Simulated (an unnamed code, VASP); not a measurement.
# One calculation of CaPtC4N4, two programs

Contents of INCAR:

```
SYSTEM = CaPtC4N4
PREC = Accurate ; ENCUT = 600
EDIFF = 1E-6 ; ISMEAR = 0
SIGMA = 0.1 ; LREAL = .FALSE.
LASPH = .TRUE. ; NELM = 100
ALGO = Normal ; ISIF = 3
LWAVE = .FALSE. ; LCHARG = .FALSE.
GGA = PE ; IBRION = 2
NSW = 90 ; EDIFFG = -0.04
```

KPOINTS

```
Automatic mesh
0
G
  4 4 4
  0 0 0
```

The input POSCAR:

```
CaPtC4N4
1.0
    3.4125793900     -3.7359986800      0.0000000000
    3.4125793900      3.7359986800      0.0000000000
    0.0000000000      0.0000000000      7.4719973600
Ca Pt C N
1 1 4 4
Direct
    0.0000000000      0.0000000000      0.0000000000
    0.5000000000      0.5000000000      0.5000000000
    0.1992997100      0.8007002900      0.8007002900
    0.8007002900      0.1992997100      0.1992997100
    0.1992997100      0.8007002900      0.1992997100
    0.8007002900      0.1992997100      0.8007002900
    0.3100217700      0.6899782300      0.6899782300
    0.6899782300      0.3100217700      0.3100217700
    0.3100217700      0.6899782300      0.3100217700
    0.6899782300      0.3100217700      0.6899782300
```

Input for the unnamed code:

```yaml
crystal:
  lattice:
    - [3.41257939, -3.73599868, 0.0]
    - [3.41257939, 3.73599868, 0.0]
    - [0.0, 0.0, 7.47199736]
  atoms:
    - { symbol: Ca, position: [0.0, 0.0, 0.0] }
    - { symbol: Pt, position: [0.5, 0.5, 0.5] }
    - { symbol: C, position: [0.19929971, 0.80070029, 0.80070029] }
    - { symbol: C, position: [0.80070029, 0.19929971, 0.19929971] }
    - { symbol: C, position: [0.19929971, 0.80070029, 0.19929971] }
    - { symbol: C, position: [0.80070029, 0.19929971, 0.80070029] }
    - { symbol: "N", position: [0.31002177, 0.68997823, 0.68997823] }
    - { symbol: "N", position: [0.68997823, 0.31002177, 0.31002177] }
    - { symbol: "N", position: [0.31002177, 0.68997823, 0.31002177] }
    - { symbol: "N", position: [0.68997823, 0.31002177, 0.68997823] }
basis:
  ecutwfc: 420
kpoints:
  mp_grid: { grid: [4, 4, 4] }
hamiltonian:
  xc: pbe
scf:
  occupations: { method: gaussian, width: 0.1 }
  lower_state_search: "off"
output:
  forces: true
  stress: true
  eigenvalues: true
relax:
  adjacent_minimum: "off"
  f_tol: 0.04
  max_steps: 70
  cell: { stress_tol: 0.4 }
```

Alike in both runs: task relaxation of cell and atoms; functional PBE; k mesh 4 × 4 × 4; occupations gaussian, width 0.1 eV; no spin polarisation.

```csv
,VASP,unnamed code
version,VASP 6.6.1,unnamed code
potentials or method,"VASP PAW PBE potentials, release 64 (Ca_sv, Pt, C, N), cutoff 600 eV","scalar-relativistic, plane waves, PAW"
valence electrons in the cell,56,64
```

VASP gave:

| Property | Result |
| --- | --- |
| gap on the k mesh at the Fermi level, each at its own relaxed structure (eV) | 3.75 |
| relaxed volume (Å³/atom) | 23.74 |
| relaxed cell length with the largest relative difference (Å) | 5.523 |

Q: Which values does the unnamed code return?

A: gap on the k mesh at the Fermi level, each at its own relaxed structure (eV): 3.76; relaxed volume (Å³/atom): 23.50; relaxed cell length with the largest relative difference (Å): 5.487.

VASP's potentials hold 56 valence electrons a cell and the unnamed code's 64, so a difference there can come from the potentials and not from the codes.

Neither program's run includes spin-orbit coupling. Noted on VASP's run: the standard files for N, O and F lose accuracy on very short bonds; the volume moved by over 15 %.

Run times:

- unnamed code: 68 s of wall time on 1 thread of an Intel Xeon Platinum 8488C (Sapphire Rapids), started by `dft run input.yaml --threads 1 --pin off --max-ram 2560MiB --backend cpu --events-out ev --progress --plain --runs-dir out`.

Each run was timed once on a shared host, so it is rough. The unnamed code's time covers its whole relaxation, of 8 steps. The unnamed code was a development build.
